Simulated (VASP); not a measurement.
# Zr4S9 in VASP: single point with PBE+D3(BJ)

Aim: the single point of Zr4S9 with PBE+D3(BJ).

Everything below comes from runs of VASP 6.6.1. Logs are shortened: lines on timing, memory, paths and dates and some standing lists are left out, and cuts for length are marked.

### 1 The cell of the first run

The cell holds a slab with vacuum, 13 atoms: a = 7.360 Å, b = 7.360 Å, c = 15.900 Å, α = 90.00°, β = 90.00°, γ = 120.00°.

### 2 Single point, PBE+D3(BJ), collinear spin, zero start

The input, INCAR:

```
SYSTEM = Zr4S9
ALGO = Normal ; EDIFF = 1E-6
ENCUT = 400 ; GGA = PE
GGA_COMPAT = .False. ; ISIF = 2
ISMEAR = -1 ; ISPIN = 2
IVDW = 12 ; LASPH = .True.
LCHARG = .False. ; LMAXMIX = 4
LORBIT = 11 ; LREAL = .False.
LWAVE = .False. ; MAGMOM = 0 0 0 0 0 0 0 0 0 0 0 0 0
NBANDS = 67 ; NELM = 200
NELMDL = -8 ; PREC = Accurate
SIGMA = 0.05
```

The input, KPOINTS:

```
k-points
0
Gamma
  2 2 1
  0 0 0
```

The input, POSCAR:

```
Zr4S9
1.0
    7.3600000000      0.0000000000      0.0000000000
   -3.6800000000      6.3739470000      0.0000000000
    0.0000000000      0.0000000000     15.9000000000
Zr S
4 9
Direct
   -0.0022838570     -0.0090242357      0.1225866667
    0.0094219116      0.5039623015      0.1513889937
    0.4882879747      0.0082186124      0.1696574214
    0.5172638125      0.4963651251      0.1770867296
    0.2447336261      0.1494270348      0.2409920126
    0.1826905274      0.3576710004      0.0623110692
    0.3278172139      0.6650336126      0.2521943396
    0.1856889045      0.8318068851      0.0574515723
    0.8690906525      0.1969948919      0.2616398742
    0.6609190493      0.3298011421      0.0729129560
    0.8689186959      0.7122205440      0.2380610692
    0.6346930475      0.8198257689      0.0734262893
    0.6083441196      0.2453523696      0.2875868553
```

Potentials or basis: VASP PAW PBE potentials, release 64 (Zr_sv, S).

Started as:

```console
$ cat potpaw_PBE.64/Zr_sv/POTCAR potpaw_PBE.64/S/POTCAR > POTCAR
$ mpirun -np 1 vasp_std > vasp.out
```

OUTCAR:

```text
SYSTEM = Zr4S9
   EDIFF = 1E-6
   ENCUT = 400
   GGA = PE
   ISIF = 2
   ISMEAR = -1
   ISPIN = 2
   IVDW = 12
   LASPH = .True.
   LORBIT = 11
   LREAL = .False.
   NELM = 200
   NELMDL = -8
   PREC = Accurate
 IVDW          = 12

 ion  position               nearest neighbor table
   1  0.998  0.991  0.123-  12 2.44   8 2.45   5 2.47   6 2.53  11 2.56   9 3.09   3 3.63   2 3.66
                             4 3.69   2 3.76   4 3.87   3 3.89
   2  0.009  0.504  0.151-   6 2.48  10 2.55   8 2.57   7 2.59  11 2.63   9 2.63   4 3.62   3 3.63
                             1 3.66   3 3.76   1 3.76   4 3.79
   3  0.488  0.008  0.170-  13 2.41   7 2.55  10 2.56  12 2.63   8 2.63   5 2.73   9 2.83   4 3.49
                             1 3.63   2 3.63   2 3.76   4 3.88   1 3.89
   4  0.517  0.496  0.177-  11 2.46   5 2.54   7 2.58  10 2.58  12 2.66   6 2.81  13 2.86   3 3.49
                             2 3.62   1 3.69   2 3.79   1 3.87   3 3.88
   5  0.245  0.149  0.241-   1 2.47  13 2.51   4 2.54   3 2.73
   6  0.183  0.358  0.062-   2 2.48   1 2.53   4 2.81
   7  0.328  0.665  0.252-   3 2.55   4 2.58   2 2.59
   8  0.186  0.832  0.057-   1 2.45   2 2.57   3 2.63
   9  0.869  0.197  0.262-  13 2.16   2 2.63   3 2.83   1 3.09
  10  0.661  0.330  0.073-   2 2.55   3 2.56   4 2.58
  11  0.869  0.712  0.238-   4 2.46   1 2.56   2 2.63
  12  0.635  0.820  0.073-   1 2.44   3 2.63   4 2.66
  13  0.608  0.245  0.288-   9 2.16   3 2.41   5 2.51   4 2.86

  LATTYP: Found a hexagonal cell.
 ALAT       =     7.3600000000
 C/A-ratio  =     2.1603260870

  Lattice vectors:

 A1 = (   7.3600000000,   0.0000000000,   0.0000000000)
 A2 = (  -3.6800000000,   6.3739470000,   0.0000000000)
 A3 = (   0.0000000000,   0.0000000000,  15.9000000000)

Analysis of symmetry for initial positions (statically):
=====================================================================
 Subroutine PRICEL returns:
 Original cell was already a primitive cell.

 Routine SETGRP: Setting up the symmetry group for a
 hexagonal supercell.

 Subroutine GETGRP returns: Found  1 space group operations
 (whereof  1 operations were pure point group operations)
 out of a pool of 24 trial point group operations.

The static configuration has the point symmetry C_1 .

Analysis of symmetry for dynamics (positions and initial velocities):
=====================================================================
 Subroutine PRICEL returns:
 Original cell was already a primitive cell.

 Routine SETGRP: Setting up the symmetry group for a
 hexagonal supercell.

 Subroutine GETGRP returns: Found  1 space group operations
 (whereof  1 operations were pure point group operations)
 out of a pool of 24 trial point group operations.

The dynamic configuration has the point symmetry C_1 .

Analysis of structural, dynamic, and magnetic symmetry:
=====================================================================
 Subroutine PRICEL returns:
 Original cell was already a primitive cell.

 Routine SETGRP: Setting up the symmetry group for a
 hexagonal supercell.

 Subroutine GETGRP returns: Found  1 space group operations
 (whereof  1 operations were pure point group operations)
 out of a pool of 24 trial point group operations.

The overall configuration has the point symmetry C_1 .

 Subroutine INISYM returns: Found  1 space group operations
 (whereof  1 operations are pure point group operations),
 and found     1 'primitive' translations

----------------------------------------------------------------------------------------

                                     Primitive cell

  volume of cell :     745.9048

  direct lattice vectors                    reciprocal lattice vectors
     7.360000000  0.000000000  0.000000000     0.135869565  0.078444330  0.000000000
    -3.680000000  6.373947000  0.000000000     0.000000000  0.156888659  0.000000000
     0.000000000  0.000000000 15.900000000     0.000000000  0.000000000  0.062893082

  length of vectors
     7.360000000  7.360000024 15.900000000     0.156888660  0.156888659  0.062893082
[... 80 lines left out ...]
   ENCUT  =  400.0 eV  29.40 Ry    5.42 a.u.  12.00 12.00 25.93*2*pi/ulx,y,z
   NELM   =    200;   NELMIN=  2; NELMDL= -8     # of ELM steps
   EDIFF  = 0.1E-05   stopping-criterion for ELM
   LREAL  =      F    real-space projection
   EDIFFG = 0.1E-04   stopping-criterion for IOM
   NSW    =      0    number of steps for IOM
   IBRION =     -1    ionic relax: 0-MD 1-quasi-New 2-CG
   NFREE  =      0    steps in history (QN), initial steepest desc. (CG)
   ISIF   =      2    stress and relaxation
   ISYM   =      2    0-nonsym 1-usesym 2-fastsym
   POTIM  = 0.5000    time-step for ionic-motion
   TEBEG  =    0.0;   TEEND  =   0.0 temperature during run
   PSTRESS=    0.0 pullay stress
   NELECT =     102.0000    total number of electrons
   NUPDOWN=      -1.0000    fix difference up-down
   EMIN   =  10.00;   EMAX   =-10.00  energy-range for DOS
   EFERMI =   0.00;   METHOD = LEGACY
   ISMEAR =    -1;   SIGMA  =   0.05  broadening in eV -4-tet -1-fermi 0-gaus
   EFERMI_NEDOS =   21; number of points for ismear=-14 and -15
   IALGO  =     38    algorithm
   IMIX   =      4    mixing-type and parameters
     AMIX     =   0.40;   BMIX     =  1.00
     AMIX_MAG =   1.60;   BMIX_MAG =  1.00
  volume/ion in A,a.u.               =      57.38       387.20
  Fermi-wavevector in a.u.,A,eV,Ry     =   0.843426  1.593844  9.678746  0.711368
  Thomas-Fermi vector in A             =   1.958292
   LORBIT       =     11    0 simple, 1 ext, 2 COOP (PROOUT), +10 PAW based schemes
   GGA     = PE    functional components
   LHFCALC =     F    Hartree Fock is set to
   AEXX    =    0.0000 exact exchange contribution
   IVDW    =    12    specifies the selected vdW correction
   LEPSILON=     F    determine dielectric tensor
   LRPA    =     F    only Hartree local field effects (RPA)
 spin polarized calculation
  energy-cutoff  :      400.00
  volume of cell :      745.90
 maximum number of plane-waves:     13552
   NGX = 25   NGY = 25   NGZ = 51

 number of electron     102.0000000 magnetization      -0.0000000

 number of electron     102.0000000 magnetization       0.0000000

 Free energy of the ion-electron system (eV)
  ---------------------------------------------------
  ext. energy  EPLUGINS =         0.00000000
  ---------------------------------------------------
  free energy    TOTEN  =       -88.32524508 eV

  energy without entropy =      -88.32523964  energy(sigma->0) =      -88.32524236

 E-fermi :  -1.2983     XC(G=0):  -4.2947

 val. band max:       -1.8965539650   @ k =   0.0000   0.5000   0.0000
 cond. band min:      -0.6918027837   @ k =   0.0000   0.0000   0.0000
 fundamental gap:      1.2047511813
 Fermi energy:        -1.2982677337

 spin component 1

 k-point     1 :       0.0000    0.0000    0.0000
  band No.  band energies     occupation
      1     -50.9805      1.00000
      2     -50.7562      1.00000
      3     -50.6711      1.00000
      4     -50.5052      1.00000
      5     -29.0785      1.00000
      6     -29.0449      1.00000
[... 253 lines left out ...]
     62       1.4989      0.00000
     63       1.8171      0.00000
 Fermi energy:        -1.2982677337

 spin component 2

 k-point     1 :       0.0000    0.0000    0.0000
  band No.  band energies     occupation
      1     -50.9805      1.00000
      2     -50.7562      1.00000
      3     -50.6711      1.00000
      4     -50.5052      1.00000
      5     -29.0785      1.00000
      6     -29.0449      1.00000
[... 253 lines left out ...]
     62       1.4989      0.00000
     63       1.8171      0.00000
 [bands above 63 left out]

------------------------ aborting loop because EDIFF is reached ----------------------------------------

 Edisp (eV)   -3.28767

 E8    (eV) :    -1.4685

  FORCE on cell =-STRESS in cart. coord.  units (eV):
  Direction    XX          YY          ZZ          XY          YZ          ZX
  --------------------------------------------------------------------------------------
  -------------------------------------------------------------------------------------
  Total       1.50843     3.61947     1.30922     3.80677     0.45061     0.62773
  in kB       3.24006     7.77450     2.81217     8.17682     0.96790     1.34833
  external pressure =        4.61 kB  Pullay stress =        0.00 kB

 VOLUME and BASIS-vectors are now :
 -----------------------------------------------------------------------------
  energy-cutoff  :      400.00
  volume of cell :      745.90
      direct lattice vectors                 reciprocal lattice vectors
     7.360000000  0.000000000  0.000000000     0.135869565  0.078444330  0.000000000
    -3.680000000  6.373947000  0.000000000     0.000000000  0.156888659  0.000000000
     0.000000000  0.000000000 15.900000000     0.000000000  0.000000000  0.062893082

 POSITION                                       TOTAL-FORCE (eV/Angst)
 -----------------------------------------------------------------------------------
      3.69640      6.31643      1.94913         0.043326     -0.038389      0.049193
     -1.78524      3.21223      2.40708         0.037509     -0.075402      0.124274
      3.56356      0.05238      2.69755         0.034838     -0.445139     -0.207640
      1.98044      3.16381      2.81568        -0.131282     -0.196485     -0.186729
      1.25135      0.95244      3.83177        -0.056732      0.073920     -0.011106
      0.02837      2.27978      0.99075        -0.000259     -0.058928     -0.026860
     -0.03459      4.23889      4.00989        -0.064618      0.161291      0.079340
     -1.69438      5.30189      0.91348         0.014841      0.082987     -0.097033
      5.67157      1.25564      4.16007        -0.457207      0.241360     -0.107530
      3.65070      2.10214      1.15932        -0.071221      0.066831     -0.144825
      3.77427      4.53966      3.78517         0.124985      0.162467      0.043818
      1.65438      5.22553      1.16748        -0.087679      0.087455     -0.093636
      3.57452      1.56386      4.57263         0.613498     -0.061967      0.578734
 -----------------------------------------------------------------------------------
    total drift:                               -0.000067      0.000006      0.000099

  FREE ENERGIE OF THE ION-ELECTRON SYSTEM (eV)
  ---------------------------------------------------
  free  energy   TOTEN  =       -91.6129129258 eV

  energy  without entropy=      -91.6129074853  energy(sigma->0) =      -91.61291021

 total charge

# of ion       s       p       d       tot
------------------------------------------
    1        2.189   6.011   1.564   9.763
    2        2.175   6.022   1.428   9.625
    3        2.163   6.011   1.526   9.700
    4        2.164   6.010   1.479   9.653
    5        1.356   2.397   0.000   3.753
    6        1.344   2.414   0.000   3.758
    7        1.341   2.427   0.000   3.768
    8        1.346   2.419   0.000   3.766
    9        1.372   2.296   0.000   3.668
   10        1.343   2.421   0.000   3.764
   11        1.350   2.427   0.000   3.777
   12        1.342   2.425   0.000   3.767
   13        1.392   2.269   0.000   3.661
--------------------------------------------------
tot         20.877  45.547   5.997  72.421

 magnetization (x)

# of ion       s       p       d       tot
------------------------------------------
    1        0.000   0.000  -0.000   0.000
    2        0.000   0.000   0.000   0.000
    3        0.000  -0.000   0.000   0.000
    4        0.000   0.000   0.000   0.000
    5       -0.000  -0.000   0.000  -0.000
    6        0.000  -0.000   0.000  -0.000
    7        0.000  -0.000   0.000  -0.000
    8       -0.000  -0.000   0.000  -0.000
    9        0.000  -0.000   0.000  -0.000
   10       -0.000  -0.000   0.000  -0.000
   11        0.000   0.000   0.000   0.000
   12       -0.000  -0.000   0.000  -0.000
   13       -0.000  -0.000   0.000  -0.000
--------------------------------------------------
tot          0.000  -0.000   0.000   0.000
```

Run time: 14 min. Hardware: 1 thread of Oxide Virtual Turin-like, shared host; peak memory 0.78 GiB.

What came out:

| Quantity | Value |
| --- | --- |
| Free energy | -91.6129 eV |
| Largest force | 0.846 eV/Å |
| Band gap on the k mesh | 1.20 eV (least direct gap 1.36 eV) |
| Net moment | 0.00 μB per cell |
| Valence electrons inside the program's atomic spheres | Zr 9.76, 9.62, 9.70, 9.65; S 3.75, 3.76, 3.77, 3.67, 3.78, 3.66 (each value once) |
| Dispersion energy per atom | -0.253 eV |

Forces on the atoms (eV/Å):
```
Zr   0.043 -0.038  0.049
Zr   0.038 -0.075  0.124
Zr   0.035 -0.445 -0.208
Zr  -0.131 -0.196 -0.187
S   -0.057  0.074 -0.011
S    0.000 -0.059 -0.027
S   -0.065  0.161  0.079
S    0.015  0.083 -0.097
S   -0.457  0.241 -0.108
S   -0.071  0.067 -0.145
S    0.125  0.162  0.044
S   -0.088  0.087 -0.094
S    0.613 -0.062  0.579
```

Caveat: the k points lie up to 0.49 Å⁻¹ apart; there is no dipole correction, which matters where the two faces differ.
